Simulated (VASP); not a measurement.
# AlAs5 (P1) in VASP: single point with PBE

Aim: the single point of AlAs5 with PBE.

Program: VASP 6.6.1. These are calculated values, not measurements. Logs are shortened: lines on timing, memory, paths and dates and some standing lists are left out, and cuts for length are marked.

## Step 1: The cell of the first run

The typed cell holds 6 atoms: a = 3.088 Å, b = 5.995 Å, c = 7.199 Å, α = 112.55°, β = 89.08°, γ = 102.56°.

The cell was generated, and may not be a known phase.

## Step 2: Single point, PBE

Contents of INCAR:

```
SYSTEM = AlAs5
  PREC = Accurate
  ENCUT = 500
  EDIFF = 1E-6
  ISMEAR = 0
  SIGMA = 0.2
  LREAL = .False.
  LASPH = .True.
  NELM = 120
  ALGO = Normal
  ISIF = 2
  LWAVE = .False.
  LCHARG = .True.
  GGA = PE
  LELF = .True.
  LVHAR = .True.
  NBANDS = 23
  GGA_COMPAT = .False.
```

Contents of KPOINTS:

```
regular mesh
0
Gamma
  5 3 3
  0 0 0
```

Contents of POSCAR:

```
AlAs5
1.0
    3.0868932113      0.0617151533      0.0494363014
   -1.4162127066      5.8181877206     -0.2961446447
    0.0566455601     -2.4871088951      6.7553241327
Al As
1 5
Direct
    0.5695012533      0.1143735022      0.6118079945
   -0.0034874139      0.1065425063      0.1092269890
    0.1856898865      0.4066056465     -0.1002579101
    0.6639928525      0.4383716522      0.4334118633
    0.9405022247      0.8173867426      0.3232658365
    0.4771312268      0.7833860002      0.7892112669
```

Potentials or basis: VASP PAW PBE potentials, release 64 (Al, As).

Started as:

```
> cat potpaw_PBE.64/Al/POTCAR potpaw_PBE.64/As/POTCAR > POTCAR
> mpirun -np 1 vasp_std > vasp.out
```

OUTCAR:

```text
SYSTEM = AlAs5
   PREC = Accurate
   ENCUT = 500
   EDIFF = 1E-6
   ISMEAR = 0
   LREAL = .False.
   LASPH = .True.
   NELM = 120
   ISIF = 2
   GGA = PE

 ion  position               nearest neighbor table
   1  0.570  0.114  0.612-   5 2.60   3 2.61   3 2.62   5 2.65   4 2.68   6 2.71
   2  0.997  0.107  0.109-   6 2.64   5 2.71   3 2.73   4 2.78   4 2.91
   3  0.186  0.407  0.900-   1 2.61   1 2.62   6 2.65   2 2.73
   4  0.664  0.438  0.433-   5 2.65   1 2.68   6 2.75   2 2.78   2 2.91
   5  0.941  0.817  0.323-   1 2.60   4 2.65   1 2.65   2 2.71
   6  0.477  0.783  0.789-   2 2.64   3 2.65   1 2.71   4 2.75

  LATTYP: Found a triclinic cell.
 ALAT       =    11.0290731043
 B/A-ratio  =     0.5546814057
 C/A-ratio  =     1.2063910151
 COS(alpha) =     0.0058286093
 COS(beta)  =     0.5967444962
 COS(gamma) =     0.7947215628

  Lattice vectors:

 A1 = (   1.6140349446,   8.3670117690,  -7.0020324760)
 A2 = (   1.6706805047,   5.8799028739,  -0.2467083433)
 A3 = (   1.3029215864,  -0.8439699304, -13.2145036207)

Analysis of symmetry for initial positions (statically):
=====================================================================
 Subroutine PRICEL returns:
 Original cell was already a primitive cell.

 Routine SETGRP: Setting up the symmetry group for a
 triclinic supercell.

 Subroutine GETGRP returns: Found  1 space group operations
 (whereof  1 operations were pure point group operations)
 out of a pool of  2 trial point group operations.

The static configuration has the point symmetry C_1 .

Analysis of symmetry for dynamics (positions and initial velocities):
=====================================================================
 Subroutine PRICEL returns:
 Original cell was already a primitive cell.

 Routine SETGRP: Setting up the symmetry group for a
 triclinic supercell.

 Subroutine GETGRP returns: Found  1 space group operations
 (whereof  1 operations were pure point group operations)
 out of a pool of  2 trial point group operations.

The dynamic configuration has the point symmetry C_1 .

 Subroutine INISYM returns: Found  1 space group operations
 (whereof  1 operations are pure point group operations),
 and found     1 'primitive' translations

----------------------------------------------------------------------------------------

[... 98 lines left out ...]
   EDIFF  = 0.1E-05   stopping-criterion for ELM
   LREAL  =      F    real-space projection
   EDIFFG = 0.1E-04   stopping-criterion for IOM
   NSW    =      0    number of steps for IOM
   IBRION =     -1    ionic relax: 0-MD 1-quasi-New 2-CG
   NFREE  =      0    steps in history (QN), initial steepest desc. (CG)
   ISIF   =      2    stress and relaxation
   ISYM   =      2    0-nonsym 1-usesym 2-fastsym
   POTIM  = 0.5000    time-step for ionic-motion
   TEBEG  =    0.0;   TEEND  =   0.0 temperature during run
   PSTRESS=    0.0 pullay stress
   NELECT =      28.0000    total number of electrons
   NUPDOWN=      -1.0000    fix difference up-down
   EMIN   =  10.00;   EMAX   =-10.00  energy-range for DOS
   EFERMI =   0.00;   METHOD = LEGACY
   ISMEAR =     0;   SIGMA  =   0.20  broadening in eV -4-tet -1-fermi 0-gaus
   EFERMI_NEDOS =   21; number of points for ismear=-14 and -15
   IALGO  =     38    algorithm
   IMIX   =      4    mixing-type and parameters
     AMIX     =   0.40;   BMIX     =  1.00
     AMIX_MAG =   1.60;   BMIX_MAG =  1.00
  volume/ion in A,a.u.               =      19.97       134.74
  Fermi-wavevector in a.u.,A,eV,Ry     =   1.008421  1.905639 13.835937  1.016913
  Thomas-Fermi vector in A             =   2.141287
   LORBIT       =      0    0 simple, 1 ext, 2 COOP (PROOUT), +10 PAW based schemes
   GGA     = PE    functional components
   LHFCALC =     F    Hartree Fock is set to
   AEXX    =    0.0000 exact exchange contribution
   IVDW    =     0    specifies the selected vdW correction
   LEPSILON=     F    determine dielectric tensor
   LRPA    =     F    only Hartree local field effects (RPA)
 non-spin polarized calculation
 Gauss-broadening in eV      SIGMA  =   0.20
  energy-cutoff  :      500.00
  volume of cell :      119.80
 maximum number of plane-waves:      3064
   NGX = 11   NGY = 21   NGZ = 27

 number of electron      27.9999999 magnetization

 Free energy of the ion-electron system (eV)
  ---------------------------------------------------
  ext. energy  EPLUGINS =         0.00000000
  ---------------------------------------------------
  free energy    TOTEN  =       -26.22511024 eV

  energy without entropy =      -26.18825612  energy(sigma->0) =      -26.20668318

 E-fermi :   5.7631     XC(G=0): -10.2565

 val. band max:        5.7566591434   @ k =  -0.2000   0.3333   0.3333
 cond. band min:       5.7787007923   @ k =  -0.2000  -0.3333   0.3333
 fundamental gap:      0.0220416489
 Fermi energy:         5.7631354323

 k-point     1 :       0.0000    0.0000    0.0000
  band No.  band energies     occupation
      1      -8.5788      2.00000
      2      -6.2667      2.00000
      3      -5.2858      2.00000
      4      -5.0268      2.00000
      5      -4.5846      2.00000
      6      -1.0016      2.00000
[... 587 lines left out ...]
     22      10.6443      0.00000
     23      11.7707      0.00000

------------------------ aborting loop because EDIFF is reached ----------------------------------------

  FORCE on cell =-STRESS in cart. coord.  units (eV):
  Direction    XX          YY          ZZ          XY          YZ          ZX
  --------------------------------------------------------------------------------------
  -------------------------------------------------------------------------------------
  Total        0.0508177     -0.2297401      0.0810231     -0.0510080      0.1240347      0.0099060
  in kB        0.6796238     -3.0724898      1.0835838     -0.6821683      1.6588110      0.1324811
  external PRESSURE =      -0.4364274 kB  Pullay stress =       0.0000000 kB

 VOLUME and BASIS-vectors are now :
 -----------------------------------------------------------------------------
  energy-cutoff  :      500.00
  volume of cell :      119.80
      direct lattice vectors                 reciprocal lattice vectors
     3.086893211  0.061715153  0.049436301     0.321929735  0.079717831  0.026650244
    -1.416212707  5.818187721 -0.296144645    -0.004506336  0.174041355  0.064114624
     0.056645560 -2.487108895  6.755324133    -0.002553474  0.007046362  0.150647059

 POSITION                                       TOTAL-FORCE (eV/Angst)
 -----------------------------------------------------------------------------------
      1.63067     -0.82104      4.12724        -0.018628     -0.017917     -0.003273
      2.93143      0.40972      0.75558         0.028069      0.001338      0.005555
      0.04833      0.13941      5.96682         0.001815     -0.005705      0.022928
      1.45340      1.51356      2.83084         0.006367      0.012605      0.006143
      1.76395      4.00976      1.98820         0.004535      0.005381     -0.009771
      0.40812      2.62448      5.12297        -0.022158      0.004299     -0.021582
 -----------------------------------------------------------------------------------
    total drift:                               -0.000013     -0.000053     -0.000019

  FREE ENERGIE OF THE ION-ELECTRON SYSTEM (eV)
  ---------------------------------------------------
  free  energy   TOTEN  =       -26.2251102414 eV

  energy  without entropy=      -26.1882561233  energy(sigma->0) =      -26.20668318
```

OSZICAR:

```text
N       E                     dE             d eps       ncg     rms          rms(c)
DAV:   1     0.850627873124E+02    0.85063E+02   -0.10580E+04  1058   0.984E+02
DAV:   2    -0.198700998735E+02   -0.10493E+03   -0.99291E+02  1361   0.150E+02
DAV:   3    -0.263193578440E+02   -0.64493E+01   -0.63483E+01  1353   0.370E+01
DAV:   4    -0.263890480100E+02   -0.69690E-01   -0.69640E-01  1234   0.433E+00
DAV:   5    -0.263898754393E+02   -0.82743E-03   -0.82718E-03  1422   0.481E-01    0.485E+00
DAV:   6    -0.262344170955E+02    0.15546E+00   -0.43824E-01  1247   0.299E+00    0.282E+00
DAV:   7    -0.262261455854E+02    0.82715E-02   -0.96941E-02  1212   0.141E+00    0.108E+00
DAV:   8    -0.262250857427E+02    0.10598E-02   -0.12286E-02  1212   0.525E-01    0.168E-01
DAV:   9    -0.262250915086E+02   -0.57659E-05   -0.16139E-03  1304   0.204E-01    0.854E-02
DAV:  10    -0.262251055577E+02   -0.14049E-04   -0.14869E-04  1212   0.655E-02    0.350E-02
DAV:  11    -0.262251111684E+02   -0.56107E-05   -0.51390E-05  1261   0.348E-02    0.709E-03
DAV:  12    -0.262251104853E+02    0.68306E-06   -0.11378E-05  1226   0.172E-02    0.525E-03
DAV:  13    -0.262251102414E+02    0.24397E-06   -0.17714E-06   621   0.674E-03
   1 F= -.26225110E+02 E0= -.26206683E+02  d E =-.368541E-01
```

Run time: 77 s. Hardware: 1 thread of Intel Xeon (Emerald Rapids), shared host; peak memory 0.25 GiB.

What came out:

| Item | Value |
| --- | --- |
| Free energy | -26.2251 eV |
| Pressure | 0.0 GPa |
| Largest force | 0.031 eV/Å |
| Band gap on the k mesh | zero (bands 14 and 15 overlap by 3.30 eV) |

Forces on the atoms (eV/Å):
```
Al  -0.019 -0.018 -0.003
As   0.028  0.001  0.006
As   0.002 -0.006  0.023
As   0.006  0.013  0.006
As   0.005  0.005 -0.010
As  -0.022  0.004 -0.022
```

Stress tensor (GPa, compression positive):
```
 0.07 -0.07  0.01
-0.07 -0.31  0.17
 0.01  0.17  0.11
```

Levels at points of the mesh, in eV from the Fermi level:
```
           k point  band 12  band 13  band 14  band 15  band 16  band 17
(0.00, 0.00, 0.00)    -0.26     1.15     1.45     1.98     2.73     2.98
```

Caveat: the k points lie up to 0.42 Å⁻¹ apart, too coarse for converged energies and pressures of a metal.

The gap in the log of VASP goes by the Fermi energy; the results here count the filled bands.